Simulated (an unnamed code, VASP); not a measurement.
One calculation of ZrS, two programs

```
Zr S
1.0
     0.00000    2.62500    2.62500
     2.62500    0.00000    2.62500
     2.62500    2.62500    0.00000
Zr S
1 1
Direct
  0.00000 0.00000 0.00000
  0.50000 0.50000 0.50000
```

Alike in both runs: task relaxation of cell and atoms; functional r2SCAN; k mesh 10 × 10 × 10; occupations fermi-dirac, width 0.1 eV; no spin polarisation.

|  | VASP | unnamed code |
| --- | --- | --- |
| version | VASP 6.6.1 | unnamed code |
| potentials or method | VASP PAW PBE potentials, release 64 (Zr_sv, S), cutoff 600 eV | PAW plane waves |
| valence electrons in the cell | 18 | 18 |

The unnamed code gave:

* gap on the k mesh at the Fermi level, each at its own relaxed structure (eV): none
* relaxed volume (Å³/atom): 17.84
* relaxed length of the cell vector where the two differ most (Å): 3.696

**Question.** What did VASP give for the same quantities?

**Answer.** gap on the k mesh at the Fermi level, each at its own relaxed structure (eV): none; relaxed volume (Å³/atom): 17.84; relaxed length of the cell vector where the two differ most (Å): 3.695.

VASP's potentials were made for PBE, not for r2SCAN. A gap of «none» marks a metal or a gap that the smearing closes.

Noted on VASP's run: too few bands were computed for a metal, which touches its energy and stress.

Time and hardware:

|  | VASP | unnamed code |
| --- | --- | --- |
| wall time | not given | 9.4 s |
| run on | 1 core | 2 threads |
| processor | Intel Xeon 8259CL | Arm Neoverse V1 |
| launch command | `mpirun -np 1 vasp_std > vasp.out` | `dft run input.yaml --threads 2 --pin off --max-ram 5632MiB --backend cpu --events-out ev --progress --plain --runs-dir out` |

Each run was timed once on a host shared with other jobs, which can slow it. The unnamed code's time covers its whole relaxation, of 4 steps. The unnamed code was a development build.
